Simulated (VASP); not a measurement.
Here is a VASP 6.6.1 calculation.

The input INCAR:

```
ALGO = Normal
EDIFF = 1E-6
ENCUT = 500
GGA = PS
GGA_COMPAT = F
ISIF = 2
ISMEAR = 0
LASPH = T
LCHARG = F
LREAL = F
LWAVE = F
NBANDS = 16
NELM = 120
PREC = Accurate
SIGMA = 0.02
```

File KPOINTS:

```
k-points
0
Gamma
  6 6 6
```

POSCAR

```
GaSb
1.0
    0.0000000000      3.0188612040      3.0188612040
    3.0188612040      0.0000000000      3.0188612040
    3.0188612040      3.0188612040      0.0000000000
Ga Sb
1 1
Direct
    0.0000000000      0.0000000000      0.0000000000
    0.2500000000      0.2500000000      0.2500000000
```

Potentials or basis: VASP PAW PBE potentials, release 64 (Ga_d, Sb).

Command:

```sh
$ cat potpaw_PBE.64/Ga_d/POTCAR potpaw_PBE.64/Sb/POTCAR > POTCAR
$ mpirun -np 1 vasp_std > vasp.out
```

What does it give for the band gap on the k mesh?

0.27 eV.

What does it give for the pressure?

2.1 GPa.

Caveat: semilocal functionals underestimate gaps, and a narrow one can read as zero; the PAW data sets were made with another functional, which shifts forces and pressure a little; spin-orbit coupling is left out, which moves the levels of the heavy elements. A k mesh can miss the band edges.

Cost: the PBEsol single point behind this (2 atoms in its input) took 7.7 s on one MPI rank of Intel Xeon 8481C. The host was shared with other jobs.
